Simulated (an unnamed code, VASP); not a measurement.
Given: the input of a run of the unnamed code on WS2.

input.yaml

```yaml
crystal:
  lattice:
    - [1.57900017, 0.91163617, 6.16332915]
    - [-1.57900017, 0.91163617, 6.16332915]
    - [0.0, -1.82327234, 6.16332915]
  atoms:
    - { symbol: W, position: [0.0, 0.0, 0.0] }
    - { symbol: S, position: [0.7503, 0.7503, 0.7503] }
    - { symbol: S, position: [0.581, 0.581, 0.581] }
kpoints:
  mp_grid: { grid: [10, 10, 10] }
scf:
  occupations: { method: fermi_dirac, width: 0.05 }
hamiltonian:
  xc: pbe
  pseudopotentials: { kind: all_electron, lapw: { basis_error: 0.001 } }
output:
  forces: true
  stress: true
  eigenvalues: true
  populations: true
```

Potentials or basis: all-electron LAPW, scalar-relativistic.

Run with:

```console
$ dft run input.yaml --threads 2 --pin off --max-ram 6144MiB --backend cpu --events-out ev --progress --plain --runs-dir out
```

Task: Set up the same calculation for VASP 6.6.1. Potentials there: VASP PAW PBE potentials, release 64 (W_sv, S).

Result: As run (the cutoff follows the program's own potentials):

File INCAR:

```
ALGO = Normal
EDIFF = 1E-7
ENCUT = 520
GGA = PE
ISIF = 2
ISMEAR = -1
LASPH = T
LCHARG = T
LELF = T
LREAL = F
LVHAR = T
LWAVE = F
NBANDS = 20
NELM = 60
PREC = Accurate
SIGMA = 0.05
```

KPOINTS

```
k-points
0
Gamma
  10 10 10
```

File POSCAR:

```
WS2
1.0
    1.5790001700      0.9116361700      6.1633291500
   -1.5790001700      0.9116361700      6.1633291500
    0.0000000000     -1.8232723400      6.1633291500
W S
1 2
Direct
    0.0000000000      0.0000000000      0.0000000000
    0.7503000000      0.7503000000      0.7503000000
    0.5810000000      0.5810000000      0.5810000000
```

Potentials or basis: VASP PAW PBE potentials, release 64 (W_sv, S).

The run is started by

```console
$ cat potpaw_PBE.64/W_sv/POTCAR potpaw_PBE.64/S/POTCAR > POTCAR
$ mpirun -np 1 vasp_std > vasp.out
```

Both were run:

|  | VASP | unnamed code | unnamed code less VASP |
| --- | --- | --- | --- |
| gap on the k mesh at the Fermi level (eV) | 1.08 | 1.07 | -0.012 |
| least direct gap on the mesh (eV) | 2.24 | 2.24 | -0.003 |
| pressure (GPa) | 4.5 | 4.6 | +0.10 |
| traceless stress, the component that is largest in VASP (GPa) | 0.35 | 0.34 | -0.012 |
| rms of the force components (eV/Å) | 0.268 | 0.268 | 0.0000 |

Atom by atom the forces differ by 0.000 eV/Å (rms over components). The unnamed code ran all-electron here, and VASP with PAW potentials.

Spin-orbit coupling is off throughout.

Time and hardware:

- unnamed code: 79 s of wall time on 2 threads of an Arm Neoverse V1, started by `dft run input.yaml --threads 2 --pin off --max-ram 6144MiB --backend cpu --events-out ev --progress --plain --runs-dir out`.

Each run was timed once on a shared host, so it is rough. A run may also have computed things that aren't shown. The unnamed code was a development build. These times show the scale of the cost.
